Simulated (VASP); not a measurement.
# Zn2HS2 in VASP: a series of runs

Zn2HS2 is run at these levels: PBE; tasks: single point.

Program: VASP 6.6.1. These are calculated values, not measurements. Logs are shortened: lines on timing, memory, paths and dates and some standing lists are left out, and cuts for length are marked.

## Step 1: The cell of the first run

The cell holds a wire or tube with vacuum around it, 10 atoms: a = 23.100 Å, b = 9.300 Å, c = 3.886 Å, α = 90.00°, β = 90.00°, γ = 90.00°.

## Step 2: Single point, PBE

The input, INCAR:

```
SYSTEM = Zn2HS2
PREC = Accurate ; ENCUT = 520
EDIFF = 1E-7 ; ISMEAR = 0
SIGMA = 0.05 ; LREAL = .FALSE.
LASPH = .TRUE. ; NELM = 60
ALGO = Normal ; ISIF = 2
LWAVE = .FALSE. ; LCHARG = .FALSE.
GGA = PE ; NBANDS = 48
```

The input, KPOINTS:

```
Automatic mesh
0
G
  1 1 14
  0 0 0
```

The input, POSCAR:

```
Zn2HS2
1.0
   23.1000000000      0.0000000000      0.0000000000
    0.0000000000      9.3000000000      0.0000000000
    0.0000000000      0.0000000000      3.8860872160
Zn S H
4 4 2
Direct
    0.3014170130      0.5000000000      0.0000000000
    0.4471075000      0.5000000000      0.5000000000
    0.5927979870      0.5000000000      1.0000000000
    0.7384884741      0.5000000000      0.5000000000
    0.2528535173      0.5000000000      0.5000000000
    0.3985440043      0.5000000000      1.0000000000
    0.5442344913      0.5000000000      0.5000000000
    0.6899249784      0.5000000000      1.0000000000
    0.8055880412      0.5000000000      0.5000000000
    0.1944119588      0.5000000000      0.5000000000
```

Potentials or basis: VASP PAW PBE potentials, release 64 (Zn, S, H).

Command:

```bash
> cat potpaw_PBE.64/Zn/POTCAR potpaw_PBE.64/S/POTCAR potpaw_PBE.64/H/POTCAR > POTCAR
> mpirun -np 1 vasp_std > vasp.out
```

OUTCAR:

```text
SYSTEM = Zn2HS2
   PREC = Accurate
   ENCUT = 520
   EDIFF = 1E-7
   ISMEAR = 0
   LREAL = .FALSE.
   LASPH = .TRUE.
   NELM = 60
   ISIF = 2
   GGA = PE

 ion  position               nearest neighbor table
   1  0.301  0.500  0.000-   6 2.24   5 2.24   5 2.24
   2  0.447  0.500  0.500-   7 2.24   6 2.24   6 2.24
   3  0.593  0.500  0.000-   7 2.24   7 2.24   8 2.24
   4  0.738  0.500  0.500-   9 1.55   8 2.24   8 2.24
   5  0.253  0.500  0.500-  10 1.35   1 2.24   1 2.24
   6  0.399  0.500  0.000-   1 2.24   2 2.24   2 2.24
   7  0.544  0.500  0.500-   2 2.24   3 2.24   3 2.24
   8  0.690  0.500  0.000-   4 2.24   4 2.24   3 2.24
   9  0.806  0.500  0.500-   4 1.55
  10  0.194  0.500  0.500-   5 1.35

  LATTYP: Found a simple orthorhombic cell.
 ALAT       =     3.8860872160
 B/A-ratio  =     2.3931526708
 C/A-ratio  =     5.9442824404

  Lattice vectors:

 A1 = (   0.0000000000,   0.0000000000,  -3.8860872160)
 A2 = (   0.0000000000,   9.3000000000,   0.0000000000)
 A3 = (  23.1000000000,   0.0000000000,   0.0000000000)

Analysis of symmetry for initial positions (statically):
=====================================================================
 Subroutine PRICEL returns:
 Original cell was already a primitive cell.

 Routine SETGRP: Setting up the symmetry group for a
 simple orthorhombic supercell.

 Subroutine GETGRP returns: Found  4 space group operations
 (whereof  4 operations were pure point group operations)
 out of a pool of  8 trial point group operations.

The static configuration has the point symmetry C_2v.

Analysis of symmetry for dynamics (positions and initial velocities):
=====================================================================
 Subroutine PRICEL returns:
 Original cell was already a primitive cell.

 Routine SETGRP: Setting up the symmetry group for a
 simple orthorhombic supercell.

 Subroutine GETGRP returns: Found  4 space group operations
 (whereof  4 operations were pure point group operations)
 out of a pool of  8 trial point group operations.

The dynamic configuration has the point symmetry C_2v.

 Subroutine INISYM returns: Found  4 space group operations
 (whereof  4 operations are pure point group operations),
 and found     1 'primitive' translations

----------------------------------------------------------------------------------------

                                     Primitive cell

  volume of cell :     834.8481

  direct lattice vectors                    reciprocal lattice vectors
    23.100000000  0.000000000  0.000000000     0.043290043  0.000000000  0.000000000
     0.000000000  9.300000000  0.000000000     0.000000000  0.107526882  0.000000000
     0.000000000  0.000000000  3.886087216     0.000000000  0.000000000  0.257328244

  length of vectors
    23.100000000  9.300000000  3.886087216     0.043290043  0.107526882  0.257328244

  position of ions in fractional coordinates (direct lattice)
     0.301417013  0.500000000  0.000000000
     0.447107500  0.500000000  0.500000000
     0.592797987  0.500000000  0.000000000
     0.738488474  0.500000000  0.500000000
     0.252853517  0.500000000  0.500000000
     0.398544004  0.500000000  0.000000000
     0.544234491  0.500000000  0.500000000
     0.689924978  0.500000000  0.000000000
     0.805588041  0.500000000  0.500000000
     0.194411959  0.500000000  0.500000000

  ion indices of the primitive-cell ions
   primitive index   ion index
                 1           1
                 2           2
                 3           3
                 4           4
                 5           5
                 6           6
                 7           7
                 8           8
                 9           9
                10          10

----------------------------------------------------------------------------------------

 KPOINTS: Automatic mesh

Automatic generation of k-mesh.
 Grid dimensions read from file:
 generate k-points for:    1    1   14

 Generating k-lattice:

  Cartesian coordinates                     Fractional coordinates (reciprocal lattice)
     0.043290043  0.000000000  0.000000000     1.000000000  0.000000000  0.000000000
     0.000000000  0.107526882  0.000000000     0.000000000  1.000000000  0.000000000
     0.000000000  0.000000000  0.018380589     0.000000000  0.000000000  0.071428571

  Length of vectors
     0.043290043  0.107526882  0.018380589

  Shift w.r.t. Gamma in fractional coordinates (k-lattice)
     0.000000000  0.000000000  0.000000000

 Subroutine IBZKPT returns following result:
 ===========================================

 Found      8 irreducible k-points:

 Following reciprocal coordinates:
            Coordinates               Weight
  0.000000  0.000000  0.000000      1.000000
  0.000000  0.000000  0.071429      2.000000
  0.000000  0.000000  0.142857      2.000000
  0.000000  0.000000  0.214286      2.000000
  0.000000  0.000000  0.285714      2.000000
  0.000000  0.000000  0.357143      2.000000
  0.000000  0.000000  0.428571      2.000000
  0.000000  0.000000  0.500000      1.000000
   k-points           NKPTS =      8   k-points in BZ     NKDIM =      8   number of bands    NBANDS=     48
   number of dos      NEDOS =    301   number of ions     NIONS =     10
   total plane-waves  NPLWV = 378000
   dimension x,y,z NGX =   180 NGY =   70 NGZ =   30
   dimension x,y,z NGXF=   360 NGYF=  140 NGZF=   60
   ions per type =               4   4   2
   NGX,Y,Z   is equivalent  to a cutoff of  12.95, 12.51, 12.83 a.u.
   NGXF,Y,Z  is equivalent  to a cutoff of  25.91, 25.03, 25.67 a.u.
 SYSTEM =  Zn2HS2
   PREC   = accura    normal or accurate (medium, high low for compatibility)
   ISTART =      0    job   : 0-new  1-cont  2-samecut
   ICHARG =      2    charge: 1-file 2-atom 10-const
   ISPIN  =      1    spin polarized calculation?
   LNONCOLLINEAR =      F non collinear calculations
   LSORBIT =      F    spin-orbit coupling
   LASPH  =      T    aspherical Exc in radial PAW
   ENCUT  =  520.0 eV  38.22 Ry    6.18 a.u.  42.95 17.29  7.23*2*pi/ulx,y,z
   NELM   =     60;   NELMIN=  2; NELMDL= -5     # of ELM steps
   EDIFF  = 0.1E-06   stopping-criterion for ELM
   LREAL  =      F    real-space projection
   EDIFFG = 0.1E-05   stopping-criterion for IOM
   NSW    =      0    number of steps for IOM
   IBRION =     -1    ionic relax: 0-MD 1-quasi-New 2-CG
   NFREE  =      0    steps in history (QN), initial steepest desc. (CG)
   ISIF   =      2    stress and relaxation
   ISYM   =      2    0-nonsym 1-usesym 2-fastsym
   POTIM  = 0.5000    time-step for ionic-motion
   TEBEG  =    0.0;   TEEND  =   0.0 temperature during run
   PSTRESS=    0.0 pullay stress
   NELECT =      74.0000    total number of electrons
   NUPDOWN=      -1.0000    fix difference up-down
   EMIN   =  10.00;   EMAX   =-10.00  energy-range for DOS
   EFERMI =   0.00;   METHOD = LEGACY
   ISMEAR =     0;   SIGMA  =   0.05  broadening in eV -4-tet -1-fermi 0-gaus
   EFERMI_NEDOS =   21; number of points for ismear=-14 and -15
   IALGO  =     38    algorithm
   IMIX   =      4    mixing-type and parameters
     AMIX     =   0.40;   BMIX     =  1.00
     AMIX_MAG =   1.60;   BMIX_MAG =  1.00
  volume/ion in A,a.u.               =      83.48       563.38
  Fermi-wavevector in a.u.,A,eV,Ry     =   0.729933  1.379373  7.249211  0.532802
  Thomas-Fermi vector in A             =   1.821778
   LORBIT       =      0    0 simple, 1 ext, 2 COOP (PROOUT), +10 PAW based schemes
   GGA     = PE    functional components
   LHFCALC =     F    Hartree Fock is set to
   AEXX    =    0.0000 exact exchange contribution
   IVDW    =     0    specifies the selected vdW correction
   LEPSILON=     F    determine dielectric tensor
   LRPA    =     F    only Hartree local field effects (RPA)
 non-spin polarized calculation
 Gauss-broadening in eV      SIGMA  =   0.05
  energy-cutoff  :      520.00
  volume of cell :      834.85
 maximum number of plane-waves:     22558
 NGX is ok and might be reduce to   180

 number of electron      74.0000009 magnetization

 Free energy of the ion-electron system (eV)
  ---------------------------------------------------
  ext. energy  EPLUGINS =         0.00000000
  ---------------------------------------------------
  free energy    TOTEN  =       -30.61074536 eV

  energy without entropy =      -30.61074536  energy(sigma->0) =      -30.61074536

 E-fermi :  -3.0081     XC(G=0):  -2.9263

 val. band max:       -3.2662242434   @ k =   0.0000   0.0000   0.1429
 cond. band min:      -2.6792563699   @ k =   0.0000   0.0000   0.0000
 fundamental gap:      0.5869678735
 Fermi energy:        -3.0081004891

 k-point     1 :       0.0000    0.0000    0.0000
  band No.  band energies     occupation
      1     -18.9915      2.00000
      2     -17.2311      2.00000
      3     -16.0381      2.00000
      4     -14.8487      2.00000
      5     -12.7454      2.00000
      6     -12.3793      2.00000
[... 40 lines left out ...]
     47       1.0810      0.00000
     48       1.1393      0.00000

 k-point     2 :       0.0000    0.0000    0.0714
  band No.  band energies     occupation
      1     -18.9777      2.00000
      2     -17.2149      2.00000
      3     -16.0223      2.00000
      4     -14.8339      2.00000
      5     -12.7258      2.00000
      6     -12.3762      2.00000
[... 40 lines left out ...]
     47       1.1670      0.00000
     48       1.1867      0.00000

 k-point     3 :       0.0000    0.0000    0.1429
  band No.  band energies     occupation
      1     -18.9388      2.00000
      2     -17.1688      2.00000
      3     -15.9776      2.00000
      4     -14.7919      2.00000
      5     -12.6691      2.00000
      6     -12.3654      2.00000
[... 40 lines left out ...]
     47       1.2236      0.00000
     48       1.5800      0.00000

 k-point     4 :       0.0000    0.0000    0.2143
  band No.  band energies     occupation
      1     -18.8813      2.00000
      2     -17.1002      2.00000
      3     -15.9113      2.00000
      4     -14.7298      2.00000
      5     -12.5811      2.00000
      6     -12.3435      2.00000
[... 40 lines left out ...]
     47       1.3959      0.00000
     48       1.5385      0.00000

 k-point     5 :       0.0000    0.0000    0.2857
  band No.  band energies     occupation
      1     -18.8156      2.00000
      2     -17.0211      2.00000
      3     -15.8350      2.00000
      4     -14.6586      2.00000
      5     -12.4746      2.00000
      6     -12.3057      2.00000
[... 40 lines left out ...]
     47       1.6117      0.00000
     48       1.8005      0.00000

 k-point     6 :       0.0000    0.0000    0.3571
  band No.  band energies     occupation
      1     -18.7545      2.00000
      2     -16.9469      2.00000
      3     -15.7638      2.00000
      4     -14.5923      2.00000
      5     -12.3734      2.00000
      6     -12.2479      2.00000
[... 40 lines left out ...]
     47       1.9384      0.00000
     48       1.9632      0.00000

 k-point     7 :       0.0000    0.0000    0.4286
  band No.  band energies     occupation
      1     -18.7112      2.00000
      2     -16.8937      2.00000
      3     -15.7130      2.00000
      4     -14.5452      2.00000
      5     -12.3056      2.00000
      6     -12.1828      2.00000
[... 40 lines left out ...]
     47       1.9593      0.00000
     48       2.1962      0.00000

 k-point     8 :       0.0000    0.0000    0.5000
  band No.  band energies     occupation
      1     -18.6955      2.00000
      2     -16.8744      2.00000
      3     -15.6945      2.00000
      4     -14.5281      2.00000
      5     -12.2818      2.00000
      6     -12.1545      2.00000
[... 40 lines left out ...]
     47       1.7999      0.00000
     48       2.4369      0.00000

------------------------ aborting loop because EDIFF is reached ----------------------------------------

  FORCE on cell =-STRESS in cart. coord.  units (eV):
  Direction    XX          YY          ZZ          XY          YZ          ZX
  --------------------------------------------------------------------------------------
  -------------------------------------------------------------------------------------
  Total       -1.4370904      0.1035097      4.1703571      0.0000000      0.0000000      0.0000000
  in kB       -2.7579552      0.1986480      8.0034339      0.0000000      0.0000000      0.0000000
  external PRESSURE =       1.8147089 kB  Pullay stress =       0.0000000 kB

 VOLUME and BASIS-vectors are now :
 -----------------------------------------------------------------------------
  energy-cutoff  :      520.00
  volume of cell :      834.85
      direct lattice vectors                 reciprocal lattice vectors
    23.100000000  0.000000000  0.000000000     0.043290043  0.000000000  0.000000000
     0.000000000  9.300000000  0.000000000     0.000000000  0.107526882  0.000000000
     0.000000000  0.000000000  3.886087216     0.000000000  0.000000000  0.257328244

 POSITION                                       TOTAL-FORCE (eV/Angst)
 -----------------------------------------------------------------------------------
      6.96273      4.65000      0.00000         0.573424      0.000000      0.000000
     10.32818      4.65000      1.94304         0.799570      0.000000      0.000000
     13.69363      4.65000      0.00000         0.785171      0.000000      0.000000
     17.05908      4.65000      1.94304         0.600590      0.000000      0.000000
      5.84092      4.65000      1.94304        -0.095291      0.000000      0.000000
      9.20637      4.65000      0.00000        -0.914556      0.000000      0.000000
     12.57182      4.65000      1.94304        -0.797291      0.000000      0.000000
     15.93727      4.65000      0.00000        -1.002449      0.000000      0.000000
     18.60908      4.65000      1.94304         0.039132      0.000000      0.000000
      4.49092      4.65000      1.94304         0.011703      0.000000      0.000000
 -----------------------------------------------------------------------------------
    total drift:                               -0.001574     -0.000000      0.000000

  FREE ENERGIE OF THE ION-ELECTRON SYSTEM (eV)
  ---------------------------------------------------
  free  energy   TOTEN  =       -30.6107453632 eV

  energy  without entropy=      -30.6107453632  energy(sigma->0) =      -30.61074536
```

Wall time 13 min (1 thread of AMD EPYC 7R13 (Zen 3), shared host); peak memory 0.9 GiB.

What came out:

```yaml
Free_energy: -30.6107 eV
Largest_force: 1.002 eV/Å
Band_gap_on_the_k_mesh: 0.59 eV (least direct gap 0.72 eV)
```

Forces on the atoms (eV/Å):
```
Zn   0.573  0.000  0.000
Zn   0.800  0.000  0.000
Zn   0.785  0.000  0.000
Zn   0.601  0.000  0.000
S   -0.095  0.000  0.000
S   -0.915  0.000  0.000
S   -0.797  0.000  0.000
S   -1.002  0.000  0.000
H    0.039  0.000  0.000
H    0.012  0.000  0.000
```

(Part 1 of 2 ends here.)
